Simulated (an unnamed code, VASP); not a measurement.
YCdC4N4: VASP beside the unnamed code

```
CELL_PARAMETERS angstrom
6.20478 0.00000 0.00000
0.00000 6.20478 0.00000
0.00000 0.00000 6.20478
ATOMIC_POSITIONS crystal
Y 0.00000 0.00000 0.00000
Cd 0.50000 0.50000 0.50000
C 0.19596 0.19596 0.19596
C 0.19596 0.80404 0.80404
C 0.80404 0.19596 0.80404
C 0.80404 0.80404 0.19596
N 0.30483 0.30483 0.30483
N 0.30483 0.69517 0.69517
N 0.69517 0.30483 0.69517
N 0.69517 0.69517 0.30483
```

Alike in both runs: task relaxation of cell and atoms; functional PBE; k mesh 4 × 4 × 4; occupations gaussian, width 0.1 eV; no spin polarisation.

|  | VASP | unnamed code |
| --- | --- | --- |
| version | VASP 6.6.1 | unnamed code |
| potentials or method | VASP PAW PBE potentials, release 64 (Y_sv, Cd, C, N) | scalar-relativistic, plane waves, PAW |
| plane-wave cutoff (eV) | 600 | 420 |
| valence electrons in the cell | 59 | 67 |

The unnamed code gave:

| Quantity | Value |
| --- | --- |
| gap on the k mesh at the Fermi level, each at its own relaxed structure (eV) | none |
| relaxed volume (Å³/atom) | 29.46 |
| relaxed length of the cell vector where the two differ most in proportion (Å) | 6.654 |

Estimate VASP's values.

gap on the k mesh at the Fermi level, each at its own relaxed structure (eV): none; relaxed volume (Å³/atom): 29.89; relaxed length of the cell vector where the two differ most in proportion (Å): 6.686.

A gap of «none» marks a metal or a gap that the smearing closes. VASP's potentials hold 59 valence electrons a cell and the unnamed code's 67, so a difference there can come from the potentials and not from the codes.

Noted on VASP's run: the standard files for N, O and F lose accuracy on very short bonds; the volume moved by over 15 %.

Cost of the runs:

- unnamed code: 76 s of wall time on 1 thread of an Arm Neoverse V2, started by `dft run input.yaml --threads 1 --pin off --max-ram 2560MiB --backend cpu --events-out ev --progress --plain --runs-dir out`.

Each run was timed once on a shared host, so it is rough. The unnamed code's time covers its whole relaxation, of 7 steps. The unnamed code was a development build.
